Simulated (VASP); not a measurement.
# CuP (F-43m) in VASP: single point with r2SCAN

Aim: the single point of CuP with r2SCAN.

All numbers are computed with VASP 6.6.1; they aren't measurements. Logs are shortened: lines on timing, memory, paths and dates and some standing lists are left out, and cuts for length are marked.

## 1. The cell of the first run

It takes space group F-43m (No. 216, cubic). The conventional cell has a = 5.238 Å, b = 5.238 Å, c = 5.238 Å, α = 90.00°, β = 90.00°, γ = 90.00°. Within 3.0 Å of Cu (site symmetry -43m) lie 4 P at 2.27 Å. P (site symmetry -43m) has 4 Cu at 2.27 Å within 3.0 Å.

## 2. Single point, r2SCAN, collinear spin

Contents of POSCAR:

```
CuP
1.0
    0.0000000000      2.6188988100      2.6188988100
    2.6188988100      0.0000000000      2.6188988100
    2.6188988100      2.6188988100      0.0000000000
Cu P
1 1
Direct
    0.0000000000      0.0000000000      0.0000000000
    0.2500000000      0.2500000000      0.2500000000
```

Contents of INCAR.step1:

```
  ALGO = Normal
  EDIFF = 1E-5
  ENCUT = 660
  GGA = PE
  GGA_COMPAT = False
  ISMEAR = -1
  ISPIN = 2
  LASPH = True
  LCHARG = False
  LMAXMIX = 4
  LREAL = False
  LWAVE = True
  MAGMOM = 2 0
  NBANDS = 19
  NELM = 200
  PREC = Accurate
  SIGMA = 0.0157
```

Contents of INCAR.step2:

```
  ALGO = Normal
  EDIFF = 1E-6
  ENCUT = 660
  GGA_COMPAT = False
  ISIF = 2
  ISMEAR = -1
  ISPIN = 2
  ISTART = 1
  LASPH = True
  LCHARG = False
  LMAXMIX = 4
  LMIXTAU = True
  LORBIT = 11
  LREAL = False
  LWAVE = False
  MAGMOM = 2 0
  METAGGA = R2SCAN
  NBANDS = 19
  NELM = 200
  PREC = Accurate
  SIGMA = 0.0157
```

Contents of KPOINTS:

```
k-points
0
Gamma
  8 8 8
```

Potentials or basis: VASP PAW PBE potentials, release 64 (Cu, P).

On the command line:

```console
$ cat potpaw_PBE.64/Cu/POTCAR potpaw_PBE.64/P/POTCAR > POTCAR
$ cp INCAR.step1 INCAR
$ mpirun -np 1 vasp_std > vasp.out
$ cp INCAR.step2 INCAR
$ mpirun -np 1 vasp_std > vasp.out
```

OUTCAR:

```text
EDIFF = 1E-6
   ENCUT = 660
   ISIF = 2
   ISMEAR = -1
   ISPIN = 2
   ISTART = 1
   LASPH = True
   LORBIT = 11
   LREAL = False
   METAGGA = R2SCAN
   NELM = 200
   PREC = Accurate

 ion  position               nearest neighbor table
   1  0.000  0.000  0.000-   2 2.27   2 2.27   2 2.27   2 2.27
   2  0.250  0.250  0.250-   1 2.27   1 2.27   1 2.27   1 2.27

  LATTYP: Found a face centered cubic cell.
 ALAT       =     5.2377976200

  Lattice vectors:

 A1 = (   0.0000000000,   2.6188988100,   2.6188988100)
 A2 = (   2.6188988100,   0.0000000000,   2.6188988100)
 A3 = (   2.6188988100,   2.6188988100,   0.0000000000)

Analysis of symmetry for initial positions (statically):
=====================================================================
 Subroutine PRICEL returns:
 Original cell was already a primitive cell.

 Routine SETGRP: Setting up the symmetry group for a
 face centered cubic supercell.

 Subroutine GETGRP returns: Found 24 space group operations
 (whereof 24 operations were pure point group operations)
 out of a pool of 48 trial point group operations.

The static configuration has the point symmetry T_d .

Analysis of symmetry for dynamics (positions and initial velocities):
=====================================================================
 Subroutine PRICEL returns:
 Original cell was already a primitive cell.

 Routine SETGRP: Setting up the symmetry group for a
 face centered cubic supercell.

 Subroutine GETGRP returns: Found 24 space group operations
 (whereof 24 operations were pure point group operations)
 out of a pool of 48 trial point group operations.

The dynamic configuration has the point symmetry T_d .

Analysis of structural, dynamic, and magnetic symmetry:
=====================================================================
 Subroutine PRICEL returns:
 Original cell was already a primitive cell.

 Routine SETGRP: Setting up the symmetry group for a
 face centered cubic supercell.

 Subroutine GETGRP returns: Found 24 space group operations
 (whereof 24 operations were pure point group operations)
 out of a pool of 48 trial point group operations.

The overall configuration has the point symmetry T_d .

 Subroutine INISYM returns: Found 24 space group operations
 (whereof 24 operations are pure point group operations),
 and found     1 'primitive' translations

----------------------------------------------------------------------------------------

                                     Primitive cell

  volume of cell :      35.9241

  direct lattice vectors                    reciprocal lattice vectors
     0.000000000  2.618898810  2.618898810    -0.190919939  0.190919939  0.190919939
     2.618898810  0.000000000  2.618898810     0.190919939 -0.190919939  0.190919939
     2.618898810  2.618898810  0.000000000     0.190919939  0.190919939 -0.190919939

  length of vectors
     3.703682216  3.703682216  3.703682216     0.330683034  0.330683034  0.330683034

  position of ions in fractional coordinates (direct lattice)
     0.000000000  0.000000000  0.000000000
     0.250000000  0.250000000  0.250000000

  ion indices of the primitive-cell ions
   primitive index   ion index
                 1           1
                 2           2

----------------------------------------------------------------------------------------

 KPOINTS: k-points

Automatic generation of k-mesh.
 Grid dimensions read from file:
 generate k-points for:    8    8    8

 Generating k-lattice:

  Cartesian coordinates                     Fractional coordinates (reciprocal lattice)
    -0.023864992  0.023864992  0.023864992     0.125000000  0.000000000  0.000000000
     0.023864992 -0.023864992  0.023864992     0.000000000  0.125000000  0.000000000
     0.023864992  0.023864992 -0.023864992     0.000000000  0.000000000  0.125000000

  Length of vectors
     0.041335379  0.041335379  0.041335379

  Shift w.r.t. Gamma in fractional coordinates (k-lattice)
     0.000000000  0.000000000  0.000000000

 Subroutine IBZKPT returns following result:
 ===========================================

 Found     29 irreducible k-points:

 Following reciprocal coordinates:
            Coordinates               Weight
  0.000000  0.000000  0.000000      1.000000
  0.125000  0.000000  0.000000      8.000000
  0.250000  0.000000  0.000000      8.000000
  0.375000  0.000000  0.000000      8.000000
  0.500000  0.000000  0.000000      4.000000
  0.125000  0.125000  0.000000      6.000000
[... 16 lines left out ...]
  0.500000  0.250000  0.125000     48.000000
 -0.375000  0.250000  0.125000     24.000000
 [... further k-points ...]
   k-points           NKPTS =     29   k-points in BZ     NKDIM =     29   number of bands    NBANDS=     19
   number of dos      NEDOS =    301   number of ions     NIONS =      2
   total plane-waves  NPLWV =  32768
   dimension x,y,z NGX =    32 NGY =   32 NGZ =   32
   dimension x,y,z NGXF=    64 NGYF=   64 NGZF=   64
   ions per type =               1   1
   NGX,Y,Z   is equivalent  to a cutoff of  14.36, 14.36, 14.36 a.u.
   NGXF,Y,Z  is equivalent  to a cutoff of  28.73, 28.73, 28.73 a.u.
 SYSTEM =  unknown system
   PREC   = accura    normal or accurate (medium, high low for compatibility)
   ISTART =      1    job   : 0-new  1-cont  2-samecut
   ICHARG =      0    charge: 1-file 2-atom 10-const
   ISPIN  =      2    spin polarized calculation?
   LNONCOLLINEAR =      F non collinear calculations
   LSORBIT =      F    spin-orbit coupling
   LASPH  =      T    aspherical Exc in radial PAW
   ENCUT  =  660.0 eV  48.51 Ry    6.96 a.u.   7.76  7.76  7.76*2*pi/ulx,y,z
   NELM   =    200;   NELMIN=  2; NELMDL=  0     # of ELM steps
   EDIFF  = 0.1E-05   stopping-criterion for ELM
   LREAL  =      F    real-space projection
   EDIFFG = 0.1E-04   stopping-criterion for IOM
   NSW    =      0    number of steps for IOM
   IBRION =     -1    ionic relax: 0-MD 1-quasi-New 2-CG
   NFREE  =      0    steps in history (QN), initial steepest desc. (CG)
   ISIF   =      2    stress and relaxation
   ISYM   =      2    0-nonsym 1-usesym 2-fastsym
   POTIM  = 0.5000    time-step for ionic-motion
   TEBEG  =    0.0;   TEEND  =   0.0 temperature during run
   PSTRESS=    0.0 pullay stress
   NELECT =      16.0000    total number of electrons
   NUPDOWN=      -1.0000    fix difference up-down
   EMIN   =  10.00;   EMAX   =-10.00  energy-range for DOS
   EFERMI =   0.00;   METHOD = LEGACY
   ISMEAR =    -1;   SIGMA  =   0.02  broadening in eV -4-tet -1-fermi 0-gaus
   EFERMI_NEDOS =   21; number of points for ismear=-14 and -15
   IALGO  =     38    algorithm
   IMIX   =      4    mixing-type and parameters
     AMIX     =   0.40;   BMIX     =  1.00
     AMIX_MAG =   1.60;   BMIX_MAG =  1.00
  volume/ion in A,a.u.               =      17.96       121.21
  Fermi-wavevector in a.u.,A,eV,Ry     =   1.250219  2.362571 21.266554  1.563048
  Thomas-Fermi vector in A             =   2.384223
   LORBIT       =     11    0 simple, 1 ext, 2 COOP (PROOUT), +10 PAW based schemes
   METAGGA = R2SCAN    functional components
   LHFCALC =     F    Hartree Fock is set to
   AEXX    =    0.0000 exact exchange contribution
   IVDW    =     0    specifies the selected vdW correction
   LEPSILON=     F    determine dielectric tensor
   LRPA    =     F    only Hartree local field effects (RPA)
 spin polarized calculation
  energy-cutoff  :      660.00
  volume of cell :       35.92
 maximum number of plane-waves:      1411
   NGX = 15   NGY = 15   NGZ = 15

 number of electron      15.9999999 magnetization       0.0000037

 number of electron      15.9999999 magnetization      -0.0000004

 Free energy of the ion-electron system (eV)
  ---------------------------------------------------
  ext. energy  EPLUGINS =         0.00000000
  ---------------------------------------------------
  free energy    TOTEN  =       -19.24922174 eV

  energy without entropy =      -19.24818384  energy(sigma->0) =      -19.24870279

 E-fermi :   4.4372     XC(G=0): -10.7793

 val. band max:        4.4227967519   @ k =   0.3750   0.2500   0.0000
 cond. band min:       4.5165394954   @ k =  -0.3750   0.1250   0.0000
 fundamental gap:      0.0937427435
 Fermi energy:         4.4371593425

 spin component 1

 k-point     1 :       0.0000    0.0000    0.0000
  band No.  band energies     occupation
      1      -7.8448      1.00000
      2       0.0686      1.00000
      3       0.0686      1.00000
      4       0.0686      1.00000
      5       1.0893      1.00000
      6       1.0893      1.00000
[... 11 lines left out ...]
     18      20.2210      0.00000
     19      20.2210      0.00000

 k-point     2 :       0.1250    0.0000    0.0000
  band No.  band energies     occupation
      1      -7.6598      1.00000
      2      -0.0093      1.00000
      3       0.1046      1.00000
      4       0.1046      1.00000
      5       1.0836      1.00000
      6       1.0836      1.00000
[... 11 lines left out ...]
     18      21.6722      0.00000
     19      21.6722      0.00000

 k-point     3 :       0.2500    0.0000    0.0000
  band No.  band energies     occupation
      1      -7.1527      1.00000
      2      -0.2250      1.00000
      3       0.1815      1.00000
      4       0.1815      1.00000
      5       1.0896      1.00000
      6       1.0896      1.00000
[... 434 lines left out ...]
      1      -6.1780      1.00000
      2      -0.4203      1.00000
      3       0.1807      1.00000
      4       0.4021      1.00000
      5       1.0721      1.00000
      6       1.1777      1.00000
[... 11 lines left out ...]
     18      24.6427      0.00000
     19      25.0315      0.00000

 k-point    24 :      -0.3750    0.2500    0.1250
  band No.  band energies     occupation
      1      -5.9021      1.00000
      2      -0.4017      1.00000
      3       0.1100      1.00000
      4       0.4412      1.00000
      5       1.0686      1.00000
      6       1.1793      1.00000
[... 11 lines left out ...]
     18      24.7564      0.00000
     19      25.7502      0.00000

 [... further k-points ...]

 spin component 2

 k-point     1 :       0.0000    0.0000    0.0000
  band No.  band energies     occupation
      1      -7.8448      1.00000
      2       0.0686      1.00000
      3       0.0686      1.00000
      4       0.0686      1.00000
      5       1.0893      1.00000
      6       1.0893      1.00000
[... 11 lines left out ...]
     18      20.2210      0.00000
     19      20.2210      0.00000

 k-point     2 :       0.1250    0.0000    0.0000
  band No.  band energies     occupation
      1      -7.6598      1.00000
      2      -0.0093      1.00000
      3       0.1046      1.00000
      4       0.1046      1.00000
      5       1.0836      1.00000
      6       1.0836      1.00000
[... 11 lines left out ...]
     18      21.6722      0.00000
     19      21.6722      0.00000

 k-point     3 :       0.2500    0.0000    0.0000
  band No.  band energies     occupation
      1      -7.1527      1.00000
      2      -0.2250      1.00000
      3       0.1815      1.00000
      4       0.1815      1.00000
      5       1.0896      1.00000
      6       1.0896      1.00000
[... 434 lines left out ...]
      1      -6.1780      1.00000
      2      -0.4203      1.00000
      3       0.1807      1.00000
      4       0.4021      1.00000
      5       1.0721      1.00000
      6       1.1777      1.00000
[... 11 lines left out ...]
     18      24.6427      0.00000
     19      25.0315      0.00000

 k-point    24 :      -0.3750    0.2500    0.1250
  band No.  band energies     occupation
      1      -5.9021      1.00000
      2      -0.4017      1.00000
      3       0.1100      1.00000
      4       0.4412      1.00000
      5       1.0686      1.00000
      6       1.1793      1.00000
[... 11 lines left out ...]
     18      24.7564      0.00000
     19      25.7502      0.00000

 [... further k-points ...]

------------------------ aborting loop because EDIFF is reached ----------------------------------------

  FORCE on cell =-STRESS in cart. coord.  units (eV):
  Direction    XX          YY          ZZ          XY          YZ          ZX
  --------------------------------------------------------------------------------------
  -------------------------------------------------------------------------------------
  Total       -0.9384787     -0.9384787     -0.9384787      0.0000000      0.0000000     -0.0000000
  in kB      -41.8551435    -41.8551435    -41.8551435      0.0000000      0.0000000     -0.0000000
  external PRESSURE =     -41.8551435 kB  Pullay stress =       0.0000000 kB

 VOLUME and BASIS-vectors are now :
 -----------------------------------------------------------------------------
  energy-cutoff  :      660.00
  volume of cell :       35.92
      direct lattice vectors                 reciprocal lattice vectors
     0.000000000  2.618898810  2.618898810    -0.190919939  0.190919939  0.190919939
     2.618898810  0.000000000  2.618898810     0.190919939 -0.190919939  0.190919939
     2.618898810  2.618898810  0.000000000     0.190919939  0.190919939 -0.190919939

 POSITION                                       TOTAL-FORCE (eV/Angst)
 -----------------------------------------------------------------------------------
      0.00000      0.00000      0.00000        -0.000000      0.000000     -0.000000
      1.30945      1.30945      1.30945         0.000000     -0.000000      0.000000
 -----------------------------------------------------------------------------------
    total drift:                                0.000000      0.000000      0.000000

  FREE ENERGIE OF THE ION-ELECTRON SYSTEM (eV)
  ---------------------------------------------------
  free  energy   TOTEN  =       -19.2492217355 eV

  energy  without entropy=      -19.2481838443  energy(sigma->0) =      -19.24870279

 total charge

# of ion       s       p       d       tot
------------------------------------------
    1        0.518   0.477   9.102  10.097
    2        1.060   1.380   0.000   2.440
--------------------------------------------------
tot          1.578   1.857   9.102  12.537

 magnetization (x)

# of ion       s       p       d       tot
------------------------------------------
    1       -0.000  -0.000   0.000  -0.000
    2        0.000  -0.000   0.000  -0.000
--------------------------------------------------
tot          0.000  -0.000   0.000  -0.000
```

Wall time 1.8 min (1 thread of Intel Xeon Platinum 8375C at 2.90GHz (Ice Lake), shared host); peak memory 0.24 GiB.

Results:

```
Free energy                                           : -19.2492 eV
Pressure                                              : -4.2 GPa
Band gap on the k mesh                                : zero (filled and empty bands overlap)
Net moment                                            : 0.00 μB per cell
Valence electrons inside the program's atomic spheres : Cu 10.10; P 2.44
```

Caveat: the cell stands under tension; the PAW data sets were made with another functional, which shifts forces and pressure a little.

The gap in the log of VASP goes by the Fermi energy; the results here count the filled bands.